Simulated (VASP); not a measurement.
Input of a VASP 6.6.1 run:

The input POSCAR:

```
CdF2
1.0
    0.0000000000      2.6825809990      2.6825809990
    2.6825809990      0.0000000000      2.6825809990
    2.6825809990      2.6825809990      0.0000000000
Cd F
1 2
Direct
    0.0000000000      0.0000000000      0.0000000000
    0.2500000000      0.2500000000      0.2500000000
    0.7500000000      0.7500000000      0.7500000000
```

INCAR.step1

```
PREC = Accurate
ENCUT = 520
EDIFF = 1E-5
ISMEAR = 0
SIGMA = 0.01
LREAL = F
LASPH = T
NELM = 60
ALGO = Normal
ISIF = 2
LWAVE = T
GGA = PE
NBANDS = 20
```

File INCAR.step2:

```
PREC = Accurate
ENCUT = 520
EDIFF = 1E-7
ISMEAR = 0
SIGMA = 0.01
LREAL = F
LASPH = T
NELM = 60
ALGO = Normal
ISIF = 2
LWAVE = F
LCHARG = T
GGA = PE
LHFCALC = T
HFSCREEN = 0.2079
PRECFOCK = Normal
LELF = T
LVHAR = T
ISTART = 1
NBANDS = 20
```

KPOINTS

```
Automatic mesh
0
Gamma
  4 4 4
```

Potentials or basis: VASP PAW PBE potentials, release 64 (Cd, F).

Launch:

```console
$ cat potpaw_PBE.64/Cd/POTCAR potpaw_PBE.64/F/POTCAR > POTCAR
$ cp INCAR.step1 INCAR
$ mpirun -np 1 vasp_std > vasp.out
$ cp INCAR.step2 INCAR
$ mpirun -np 1 vasp_std > vasp.out
```

**Question.** What does it give for the pressure?

**Answer.** 4.2 GPa.

**Question.** Predict the band gap on the k mesh.

**Answer.** 5.21 eV (least direct gap 5.78 eV).

Caveat: the k points lie up to 0.51 Å⁻¹ apart; the PAW data sets were made with another functional, which shifts forces and pressure a little. A k mesh can miss the band edges.

Cost: a run of the HSE06 single point behind this (3 atoms in its input) took 11 min of wall time on one MPI rank of Intel Xeon Platinum 8259CL (Skylake/Cascade Lake). The host was shared with other jobs, which can slow a run.
